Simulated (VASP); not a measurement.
Write the native input for VASP 6.6.1 that does the following.

```
Task                   : single point
Functional             : PBE
Dispersion             : D3(BJ)
Potentials or basis    : VASP PAW PBE potentials, release 64 (O, H, Cl)
Cutoff                 : 520 eV
k mesh                 : 1 × 1 × 1
Occupations            : fermi-dirac, width 0.02 eV
Spin                   : no spin polarisation
Dipole correction      : no
Further INCAR settings : ALGO = Normal; EDIFF = 1e-06; NBANDS = 48
```

The structure of H3ClO lies in POSCAR:

```
H3ClO
1.0
    6.6312570000      0.0000000000      0.0000000000
    0.0000000000      6.6312570000      0.0000000000
    0.0000000000      0.0000000000      6.6312570000
O H Cl
4 12 4
Direct
    0.7784798568      0.9233392704      0.1441355689
    0.3408101963      0.2634342177      0.3482296041
    0.2760110187      0.0064844418      0.0611347140
   -0.0759584495      0.7659482961      0.8318634009
    0.8430980733      0.8201612454      0.0567313256
    0.6707174824      0.8980197872      0.2559243293
    0.4297676896      0.3596603178      0.2828573828
    0.3190345360      0.1389781756      0.2615039652
    0.2898696280     -0.1352232314      0.0499151217
    0.3144049462      0.0581488547     -0.0705145344
   -0.1256624498      0.7306307085      0.6922820213
    0.0414551872      0.6895072835      0.8676484715
    0.7380350362      0.0208406943      1.0346002274
    1.1500232912      0.3536282789      0.3269968273
    0.6210285622      1.0644738999      0.6185554262
    0.5899635620      0.4464161169      0.8694731632
    0.6876222713      0.2167311567      0.7702461238
    0.9712185789      0.4921540516      0.3664614416
    0.5388420325      0.8642856098      0.4977940080
    0.5169758916      0.5937185062      0.9815333654
```

These files were run (other wordings do the same):

INCAR

```
PREC = Accurate ; ENCUT = 520
EDIFF = 1E-6 ; ISMEAR = -1
SIGMA = 0.02 ; LREAL = F
LASPH = T ; NELM = 120
ALGO = Normal ; ISIF = 2
LWAVE = F ; LCHARG = F
GGA = PE ; IVDW = 12
NBANDS = 48 ; GGA_COMPAT = F
```

KPOINTS

```
Automatic mesh
0
Gamma
  1 1 1
```

Potentials or basis: VASP PAW PBE potentials, release 64 (O, H, Cl).

Launch:

```sh
$ cat potpaw_PBE.64/O/POTCAR potpaw_PBE.64/H/POTCAR potpaw_PBE.64/Cl/POTCAR > POTCAR
$ mpirun -np 1 vasp_gam > vasp.out
```

Results of the run:

The pressure is 0.5 GPa. The largest force is 1.808 eV/Å. The dispersion energy per atom is -0.051 eV.

Caveat: the k points lie up to 0.95 Å⁻¹ apart, too coarse for converged energies, forces and pressures.

It took 27 s on 1 thread of Intel(R) Xeon(R) Processor (Emerald Rapids) (shared host), peak memory 0.32 GiB.
